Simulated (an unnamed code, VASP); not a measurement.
Two plane-wave programs on KI

INCAR

```
ALGO = Normal
EDIFF = 1E-7
ENCUT = 520
GGA = PS
ISIF = 2
ISMEAR = 0
LASPH = True
LCHARG = False
LREAL = False
LWAVE = False
NBANDS = 15
NELM = 60
PREC = Accurate
SIGMA = 0.05
```

Contents of KPOINTS:

```
k-points
0
Gamma
  6 6 6
```

POSCAR

```
KI
1.0
    4.4628445264      0.0000000000      0.0000000000
    0.0000000000      4.4628445264      0.0000000000
    0.0000000000      0.0000000000      4.2911966600
K I
1 1
Direct
    0.0000000000      0.0000000000      0.0000000000
    0.5000000000      0.5000000000      0.5000000000
```

Input for the unnamed code:

```yaml
crystal:
  lattice:
    - [4.4628445264, 0.0, 0.0]
    - [0.0, 4.4628445264, 0.0]
    - [0.0, 0.0, 4.29119666]
  atoms:
    - { symbol: K, position: [0.0, 0.0, 0.0] }
    - { symbol: I, position: [0.5, 0.5, 0.5] }
basis:
  ecutwfc: 420
kpoints:
  mp_grid: { grid: [6, 6, 6] }
hamiltonian:
  xc: pbesol
scf:
  occupations: { method: gaussian, width: 0.05 }
output:
  forces: true
  stress: true
  eigenvalues: true
```

Change from the starting cell: strain +0.040 along x and y, +0.000 along z, atoms carried along.

Alike in both runs: task single point; functional PBEsol; k mesh 6 × 6 × 6; occupations gaussian, width 0.05 eV; no spin polarisation.

|  | VASP | unnamed code |
| --- | --- | --- |
| version | VASP 6.6.1 | unnamed code |
| potentials or method | VASP PAW PBE potentials, release 64 (K_sv, I) | scalar-relativistic, plane waves, PAW |
| plane-wave cutoff (eV) | 520 | 420 |
| valence electrons in the cell | 16 | 26 |

```tsv
	VASP	unnamed code	unnamed code less VASP
gap on the k mesh at the Fermi level (eV)	2.87	2.87	+0.003
least direct gap on the mesh (eV)	3.15	3.16	+0.003
pressure (GPa)	-1.3	-1.3	-0.02
traceless stress, the component that is largest in VASP (GPa)	0.67	0.67	+0.001
```

VASP's potentials were made for PBE, not for PBEsol. VASP's potentials hold 16 valence electrons a cell and the unnamed code's 26, so a difference there can come from the potentials and not from the codes.

Neither program's run includes spin-orbit coupling.
